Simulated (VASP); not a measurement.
# NbAs (I4_1md) in VASP: further runs

NbAs is run at these levels: PBEsol+U, LDA; tasks: single point.

Program: VASP 6.6.1. These are calculated values, not measurements. Logs are shortened: lines on timing, memory, paths and dates and some standing lists are left out, and cuts for length are marked.

## 1. The cell of the first run

It takes space group I4_1md (No. 109, tetragonal). Conventional cell: a = 3.452 Å, b = 3.452 Å, c = 11.680 Å, α = 90.00°, β = 90.00°, γ = 90.00°. Within 3.5 Å of Nb (site symmetry 2mm) lie 6 As at 2.60 to 2.63 Å and 8 Nb at 3.39 to 3.45 Å. Within 3.5 Å of As (site symmetry 2mm) lie 6 Nb at 2.60 to 2.63 Å and 8 As at 3.39 to 3.45 Å.

## 2. Single point, PBEsol+U

Input file INCAR:

```
PREC = Accurate
ENCUT = 520
EDIFF = 1E-6
ISMEAR = -1
SIGMA = 0.05
LREAL = False
LASPH = True
NELM = 150
ALGO = Normal
ISIF = 2
LWAVE = False
LCHARG = True
LMAXMIX = 4
LDAU = True
LDAUTYPE = 2
LDAUL = 2 -1
LDAUU = 6 0
LDAUJ = 0 0
LDAUPRINT = 1
GGA = PS
LELF = True
LVHAR = True
NBANDS = 26
```

Input file KPOINTS:

```
regular mesh
0
Gamma
  11 11 11
```

Input file POSCAR:

```
NbAs
1.0
   -1.7258500000      1.7258500000      5.8400000000
    1.7258500000     -1.7258500000      5.8400000000
    1.7258500000      1.7258500000     -5.8400000000
Nb As
2 2
Direct
    0.5000000000      0.0000000000      0.5000000000
    0.7500000000      0.7500000000      0.0000000000
    0.9160000000      0.4160000000      0.5000000000
    0.1660000000      0.1660000000      0.0000000000
```

Potentials or basis: VASP PAW PBE potentials, release 64 (Nb_sv, As).

Started as:

```bash
$ cat potpaw_PBE.64/Nb_sv/POTCAR potpaw_PBE.64/As/POTCAR > POTCAR
$ mpirun -np 1 vasp_std > vasp.out
```

OUTCAR:

```text
PREC = Accurate
   ENCUT = 520
   EDIFF = 1E-6
   ISMEAR = -1
   LREAL = False
   LASPH = True
   NELM = 150
   ISIF = 2
   GGA = PS

 ion  position               nearest neighbor table
   1  0.500  0.000  0.500-   4 2.60   4 2.60   3 2.63   3 2.63   3 2.63   3 2.63
   2  0.750  0.750  0.000-   3 2.60   3 2.60   4 2.63   4 2.63   4 2.63   4 2.63
   3  0.916  0.416  0.500-   2 2.60   2 2.60   1 2.63   1 2.63   1 2.63   1 2.63
   4  0.166  0.166  0.000-   1 2.60   1 2.60   2 2.63   2 2.63   2 2.63   2 2.63

  LATTYP: Found a body centered tetragonal cell.
 ALAT       =     3.4517000000
 C/A-ratio  =     3.3838398470

  Lattice vectors:

 A1 = (  -1.7258500000,   1.7258500000,   5.8400000000)
 A2 = (   1.7258500000,  -1.7258500000,   5.8400000000)
 A3 = (   1.7258500000,   1.7258500000,  -5.8400000000)

Analysis of symmetry for initial positions (statically):
=====================================================================
 Subroutine PRICEL returns:
 Original cell was already a primitive cell.

 Routine SETGRP: Setting up the symmetry group for a
 body centered tetragonal supercell.

 Subroutine GETGRP returns: Found  8 space group operations
 (whereof  4 operations were pure point group operations)
 out of a pool of 16 trial point group operations.

The static configuration has the point symmetry C_2v.
 The point group associated with its full space group is C_4v.

Analysis of symmetry for dynamics (positions and initial velocities):
=====================================================================
 Subroutine PRICEL returns:
 Original cell was already a primitive cell.

 Routine SETGRP: Setting up the symmetry group for a
 body centered tetragonal supercell.

 Subroutine GETGRP returns: Found  8 space group operations
 (whereof  4 operations were pure point group operations)
 out of a pool of 16 trial point group operations.

The dynamic configuration has the point symmetry C_2v.
[... 182 lines left out ...]
spin component  1

  0.2063  0.0000  0.0000  0.0000  0.0000
  0.0000  0.2109 -0.0000 -0.0000  0.0000
  0.0000 -0.0000  0.2163 -0.0000  0.0007
  0.0000 -0.0000 -0.0000  0.1992 -0.0000
  0.0000  0.0000  0.0007 -0.0000  0.1836

spin component  2

  0.2063  0.0000  0.0000  0.0000  0.0000
  0.0000  0.2109 -0.0000 -0.0000  0.0000
  0.0000 -0.0000  0.2163 -0.0000  0.0007
  0.0000 -0.0000 -0.0000  0.1992 -0.0000
  0.0000  0.0000  0.0007 -0.0000  0.1836

 occupancies and eigenvectors

  o =  0.1836  v =  0.0000  0.0000  0.0204 -0.0000 -0.9998  0.0000  0.0000  0.0000  0.0000  0.0000      0.0000  0.0000  0.0000  0.0000  0.0000  0.0000  0.0000  0.0000  0.0000  0.0000
  o =  0.1836  v =  0.0000  0.0000  0.0000  0.0000  0.0000  0.0000  0.0000  0.0204 -0.0000 -0.9998      0.0000  0.0000  0.0000  0.0000  0.0000  0.0000  0.0000  0.0000  0.0000  0.0000
  o =  0.1992  v =  0.0000  0.0000 -0.0000  1.0000 -0.0000  0.0000  0.0000  0.0000  0.0000  0.0000      0.0000  0.0000  0.0000  0.0000  0.0000  0.0000  0.0000  0.0000  0.0000  0.0000
  o =  0.1992  v =  0.0000  0.0000  0.0000  0.0000  0.0000  0.0000  0.0000 -0.0000  1.0000 -0.0000      0.0000  0.0000  0.0000  0.0000  0.0000  0.0000  0.0000  0.0000  0.0000  0.0000
  o =  0.2063  v =  1.0000  0.0000  0.0000  0.0000  0.0000  0.0000  0.0000  0.0000  0.0000  0.0000      0.0000  0.0000  0.0000  0.0000  0.0000  0.0000  0.0000  0.0000  0.0000  0.0000
  o =  0.2063  v =  0.0000  0.0000  0.0000  0.0000  0.0000  1.0000  0.0000  0.0000  0.0000  0.0000      0.0000  0.0000  0.0000  0.0000  0.0000  0.0000  0.0000  0.0000  0.0000  0.0000
  o =  0.2109  v =  0.0000  0.0000  0.0000  0.0000  0.0000  0.0000 -1.0000 -0.0000  0.0000 -0.0000      0.0000  0.0000  0.0000  0.0000  0.0000  0.0000  0.0000  0.0000  0.0000  0.0000
  o =  0.2109  v =  0.0000 -1.0000 -0.0000  0.0000 -0.0000  0.0000  0.0000  0.0000  0.0000  0.0000      0.0000  0.0000  0.0000  0.0000  0.0000  0.0000  0.0000  0.0000  0.0000  0.0000
  o =  0.2163  v =  0.0000  0.0000  0.0000  0.0000  0.0000  0.0000 -0.0000  0.9998  0.0000  0.0204      0.0000  0.0000  0.0000  0.0000  0.0000  0.0000  0.0000  0.0000  0.0000  0.0000
  o =  0.2163  v =  0.0000 -0.0000  0.9998  0.0000  0.0204  0.0000  0.0000  0.0000  0.0000  0.0000      0.0000  0.0000  0.0000  0.0000  0.0000  0.0000  0.0000  0.0000  0.0000  0.0000

 number of electron      35.9999999 magnetization

 Free energy of the ion-electron system (eV)
  ---------------------------------------------------
  ext. energy  EPLUGINS =         0.00000000
  ---------------------------------------------------
  free energy    TOTEN  =       -24.61447200 eV

  energy without entropy =      -24.60947303  energy(sigma->0) =      -24.61197252

 E-fermi :  10.1719     XC(G=0): -11.9932

 val. band max:       10.1324509342   @ k =  -0.0909  -0.4545   0.0909
 cond. band min:      10.1943719160   @ k =  -0.0909  -0.4545   0.0909
 fundamental gap:      0.0619209817
 Fermi energy:        10.1719499787

 k-point     1 :       0.0000    0.0000    0.0000
  band No.  band energies     occupation
      1     -46.3994      2.00000
      2     -46.3722      2.00000
      3     -22.5427      2.00000
      4     -22.4707      2.00000
      5     -22.4707      2.00000
      6     -22.3093      2.00000
[... 685 lines left out ...]
     25      13.9260      0.00000
     26      15.3119      0.00000

 [... further k-points ...]

------------------------ aborting loop because EDIFF is reached ----------------------------------------

  FORCE on cell =-STRESS in cart. coord.  units (eV):
  Direction    XX          YY          ZZ          XY          YZ          ZX
  --------------------------------------------------------------------------------------
  -------------------------------------------------------------------------------------
  Total        2.3424205      2.3424205      2.5683903      0.0000000      0.0000000      0.0000000
  in kB       53.9382067     53.9382067     59.1415464      0.0000000      0.0000000      0.0000000
  external PRESSURE =      55.6726533 kB  Pullay stress =       0.0000000 kB

 VOLUME and BASIS-vectors are now :
 -----------------------------------------------------------------------------
  energy-cutoff  :      520.00
  volume of cell :       69.58
      direct lattice vectors                 reciprocal lattice vectors
    -1.725850000  1.725850000  5.840000000     0.000000000  0.289712316  0.085616438
     1.725850000 -1.725850000  5.840000000     0.289712316  0.000000000  0.085616438
     1.725850000  1.725850000 -5.840000000     0.289712316  0.289712316  0.000000000

 POSITION                                       TOTAL-FORCE (eV/Angst)
 -----------------------------------------------------------------------------------
      0.00000      1.72585      0.00000        -0.000000     -0.000000     -0.307186
      0.00000      0.00000      8.76000         0.000000      0.000000     -0.307186
      0.00000      1.72585      4.85888         0.000000     -0.000000      0.307186
      0.00000      0.00000      1.93888        -0.000000      0.000000      0.307186
 -----------------------------------------------------------------------------------
    total drift:                               -0.000000     -0.000000      0.000343

  FREE ENERGIE OF THE ION-ELECTRON SYSTEM (eV)
  ---------------------------------------------------
  free  energy   TOTEN  =       -24.6144720029 eV

  energy  without entropy=      -24.6094730295  energy(sigma->0) =      -24.61197252
```

OSZICAR:

```text
N       E                     dE             d eps       ncg     rms          rms(c)
DAV:   1     0.361038199047E+03    0.36104E+03   -0.19044E+04  6552   0.138E+03
DAV:   2     0.184419039668E+01   -0.35919E+03   -0.34911E+03  8552   0.511E+02
DAV:   3    -0.258371294418E+02   -0.27681E+02   -0.27324E+02 11960   0.105E+02
DAV:   4    -0.277197187991E+02   -0.18826E+01   -0.18720E+01 10160   0.221E+01
DAV:   5    -0.277826374316E+02   -0.62919E-01   -0.62876E-01 11696   0.448E+00    0.885E+00
DAV:   6    -0.246243059445E+02    0.31583E+01   -0.95727E+00 10592   0.244E+01    0.351E+00
DAV:   7    -0.246160275883E+02    0.82784E-02   -0.78161E-01 11248   0.536E+00    0.246E+00
DAV:   8    -0.246138214279E+02    0.22062E-02   -0.12154E-01 10272   0.255E+00    0.461E-01
DAV:   9    -0.246141381385E+02   -0.31671E-03   -0.13673E-02 11984   0.103E+00    0.284E-01
DAV:  10    -0.246144581798E+02   -0.32004E-03   -0.16412E-03  9096   0.350E-01    0.179E-02
DAV:  11    -0.246144717929E+02   -0.13613E-04   -0.10116E-04 11440   0.867E-02    0.138E-02
DAV:  12    -0.246144716053E+02    0.18761E-06   -0.10739E-05  9488   0.345E-02    0.309E-03
DAV:  13    -0.246144720029E+02   -0.39764E-06   -0.10681E-06  6272   0.910E-03
   1 F= -.24614472E+02 E0= -.24611973E+02  d E =-.499897E-02
```

Run time: 8.7 min. Hardware: 1 thread of Intel Xeon Platinum 8488C (Sapphire Rapids), shared host; peak memory 0.45 GiB.

What came out:

```yaml
Free_energy: -24.6145 eV
Pressure: 5.6 GPa
Largest_force: 0.307 eV/Å
Band_gap_on_the_k_mesh: zero (bands 18 and 19 overlap by 0.02 eV)
```

Forces in eV/Å, atoms in the order of the input:
```
Nb   0.000  0.000 -0.307
Nb   0.000  0.000 -0.307
As   0.000  0.000  0.307
As   0.000  0.000  0.307
```

Eigenvalues of the final occupation matrices:
| site | spin | trace | eigenvalues |
| --- | --- | --- | --- |
| site 1 d | 1 | 1.02 | 0.18 0.20 0.21 0.21 0.22 |
| site 1 d | 2 | 1.02 | 0.18 0.20 0.21 0.21 0.22 |
| site 2 d | 1 | 1.02 | 0.18 0.20 0.21 0.21 0.22 |
| site 2 d | 2 | 1.02 | 0.18 0.20 0.21 0.21 0.22 |

Caveat: the cell stands under pressure; the PAW data sets were made with another functional, which shifts forces and pressure a little; U without spin polarisation on a metal has little footing; the U is typed as a test and isn't derived for this compound.

## 3. Single point, LDA

This run uses another cell than the first one, of 16.84 Å³/atom.

Input file INCAR:

```
SYSTEM = NbAs
PREC     = Accurate       ! precision mode
ENCUT    = 520            ! plane-wave cutoff, eV
EDIFF    = 1E-6           ! SCF threshold, eV
ISMEAR   = -1             ! smearing method
SIGMA    = 0.05           ! smearing width, eV
LREAL    = .False.        ! projectors in reciprocal space
LASPH    = .True.         ! aspherical terms in the spheres
NELM     = 60             ! most SCF steps
ALGO     = Normal         ! electronic algorithm
ISIF     = 2              ! what is computed and relaxed
LWAVE    = .False.        ! write WAVECAR
LCHARG   = .False.        ! write CHGCAR
GGA      = CA             ! functional
NBANDS   = 26             ! bands
```

Input file KPOINTS:

```
Automatic mesh
0
Gamma
  11 11 11
  0 0 0
```

Input file POSCAR:

```
NbAs
1.0
   -1.7089803558      1.7089803558      5.7650302509
    1.7089803558     -1.7089803558      5.7650302509
    1.7089803558      1.7089803558     -5.7650302509
Nb As
2 2
Direct
    0.4987380759     -0.0012619241      0.5000000000
    0.7487380759      0.7487380759      0.0000000000
    0.9172619241      0.4172619241      0.5000000000
    0.1672619241      0.1672619241      0.0000000000
```

Potentials or basis: VASP PAW LDA potentials, release 64 (Nb_sv, As).

Started as:

```bash
$ cat potpaw_LDA.64/Nb_sv/POTCAR potpaw_LDA.64/As/POTCAR > POTCAR
$ mpirun -np 1 vasp_std > vasp.out
```

OUTCAR:

```text
SYSTEM = NbAs
   PREC = Accurate
   ENCUT = 520
   EDIFF = 1E-6
   ISMEAR = -1
   LREAL = .False.
   LASPH = .True.
   NELM = 60
   ISIF = 2
   GGA = CA

 ion  position               nearest neighbor table
   1  0.499  0.999  0.500-   4 2.59   4 2.59   3 2.59   3 2.59   3 2.59   3 2.59
   2  0.749  0.749  0.000-   3 2.59   3 2.59   4 2.59   4 2.59   4 2.59   4 2.59
   3  0.917  0.417  0.500-   2 2.59   2 2.59   1 2.59   1 2.59   1 2.59   1 2.59
   4  0.167  0.167  0.000-   1 2.59   1 2.59   2 2.59   2 2.59   2 2.59   2 2.59

  LATTYP: Found a body centered tetragonal cell.
 ALAT       =     3.4179607116
 C/A-ratio  =     3.3733742060

  Lattice vectors:

 A1 = (  -1.7089803558,   1.7089803558,   5.7650302509)
 A2 = (   1.7089803558,  -1.7089803558,   5.7650302509)
 A3 = (   1.7089803558,   1.7089803558,  -5.7650302509)

Analysis of symmetry for initial positions (statically):
=====================================================================
 Subroutine PRICEL returns:
 Original cell was already a primitive cell.

 Routine SETGRP: Setting up the symmetry group for a
 body centered tetragonal supercell.

 Subroutine GETGRP returns: Found  8 space group operations
 (whereof  4 operations were pure point group operations)
 out of a pool of 16 trial point group operations.

The static configuration has the point symmetry C_2v.
 The point group associated with its full space group is C_4v.

Analysis of symmetry for dynamics (positions and initial velocities):
=====================================================================
 Subroutine PRICEL returns:
 Original cell was already a primitive cell.

 Routine SETGRP: Setting up the symmetry group for a
 body centered tetragonal supercell.

 Subroutine GETGRP returns: Found  8 space group operations
 (whereof  4 operations were pure point group operations)
 out of a pool of 16 trial point group operations.

The dynamic configuration has the point symmetry C_2v.
[... 121 lines left out ...]
   IALGO  =     38    algorithm
   IMIX   =      4    mixing-type and parameters
     AMIX     =   0.40;   BMIX     =  1.00
     AMIX_MAG =   1.60;   BMIX_MAG =  1.00
  volume/ion in A,a.u.               =      16.84       113.62
  Fermi-wavevector in a.u.,A,eV,Ry     =   1.328609  2.510706 24.017019  1.765201
  Thomas-Fermi vector in A             =   2.457833
   LORBIT       =      0    0 simple, 1 ext, 2 COOP (PROOUT), +10 PAW based schemes
   GGA     = CA    functional components
   LHFCALC =     F    Hartree Fock is set to
   AEXX    =    0.0000 exact exchange contribution
   IVDW    =     0    specifies the selected vdW correction
   LEPSILON=     F    determine dielectric tensor
   LRPA    =     F    only Hartree local field effects (RPA)
 non-spin polarized calculation
  energy-cutoff  :      520.00
  volume of cell :       67.35
 maximum number of plane-waves:      1834
   NGX = 23   NGY = 23   NGZ = 23

 number of electron      36.0000001 magnetization

 Free energy of the ion-electron system (eV)
  ---------------------------------------------------
  ext. energy  EPLUGINS =         0.00000000
  ---------------------------------------------------
  free energy    TOTEN  =       -36.37835643 eV

  energy without entropy =      -36.37253965  energy(sigma->0) =      -36.37544804

 E-fermi :   9.9813     XC(G=0): -12.1760

 val. band max:        9.9567631179   @ k =  -0.0909   0.4545   0.0909
 cond. band min:      10.0218765072   @ k =  -0.1818   0.2727   0.1818
 fundamental gap:      0.0651133893
 Fermi energy:         9.9813287270

 k-point     1 :       0.0000    0.0000    0.0000
  band No.  band energies     occupation
      1     -44.7431      2.00000
      2     -44.7083      2.00000
      3     -21.1686      2.00000
      4     -21.0333      2.00000
      5     -21.0333      2.00000
      6     -20.8690      2.00000
[... 685 lines left out ...]
     25      13.9317      0.00000
     26      15.3927      0.00000

 [... further k-points ...]

------------------------ aborting loop because EDIFF is reached ----------------------------------------

  FORCE on cell =-STRESS in cart. coord.  units (eV):
  Direction    XX          YY          ZZ          XY          YZ          ZX
  --------------------------------------------------------------------------------------
  -------------------------------------------------------------------------------------
  Total        0.1615941      0.1615941      0.1152408      0.0000000      0.0000000      0.0000000
  in kB        3.8441497      3.8441497      2.7414554      0.0000000      0.0000000      0.0000000
  external PRESSURE =       3.4765849 kB  Pullay stress =       0.0000000 kB

 VOLUME and BASIS-vectors are now :
 -----------------------------------------------------------------------------
  energy-cutoff  :      520.00
  volume of cell :       67.35
      direct lattice vectors                 reciprocal lattice vectors
    -1.708980356  1.708980356  5.765030251     0.000000000  0.292572117  0.086729814
     1.708980356 -1.708980356  5.765030251     0.292572117  0.000000000  0.086729814
     1.708980356  1.708980356 -5.765030251     0.292572117  0.292572117  0.000000000

 POSITION                                       TOTAL-FORCE (eV/Angst)
 -----------------------------------------------------------------------------------
      1.70898      0.00000      5.75048        -0.000000     -0.000000     -0.000927
      0.00000      0.00000      8.63300         0.000000      0.000000     -0.000927
     -0.00000      1.70898      4.81106        -0.000000      0.000000      0.000927
      0.00000      0.00000      1.92854         0.000000     -0.000000      0.000927
 -----------------------------------------------------------------------------------
    total drift:                                0.000000      0.000000     -0.000045

  FREE ENERGIE OF THE ION-ELECTRON SYSTEM (eV)
  ---------------------------------------------------
  free  energy   TOTEN  =       -36.3783564285 eV

  energy  without entropy=      -36.3725396509  energy(sigma->0) =      -36.37544804
```

stdout:

```text
POSCAR found type information on POSCAR NbAs
 POSCAR found :  2 types and       4 ions
 scaLAPACK will be used
 LDA part: xc-table for (Slater(with rela. corr.)+CA(PZ))
 , standard interpolation
 POSCAR, INCAR and KPOINTS ok, starting setup
 FFT: planning ... GRIDC
 FFT: planning ... GRID_SOFT
 FFT: planning ... GRID
 WAVECAR not read
 entering main loop
```

It took 14 min on 1 thread of AMD EPYC 7R43 (Zen 3), shared host; peak memory 0.35 GiB.

Results:

```
Free energy            : -36.3784 eV
Pressure               : 0.3 GPa
Band gap on the k mesh : 0.07 eV (least direct gap 0.09 eV)
```

Stress tensor (GPa, compression positive):
```
0.38 0.00 0.00
0.00 0.38 0.00
0.00 0.00 0.27
```

Levels at points of the mesh, in eV from the valence-band top:
| k point | band 14 | band 15 | band 16 | band 17 | band 18 | band 19 | band 20 | band 21 | band 22 | band 23 |
| --- | --- | --- | --- | --- | --- | --- | --- | --- | --- | --- |
| (0.00, 0.00, 0.00) | -2.22 | -2.11 | -1.73 | -1.37 | -1.37 | 0.75 | 1.35 | 2.59 | 3.14 | 3.14 |

A k mesh can miss the band edges.

The gap in the log of VASP goes by the Fermi energy; the results here count the filled bands.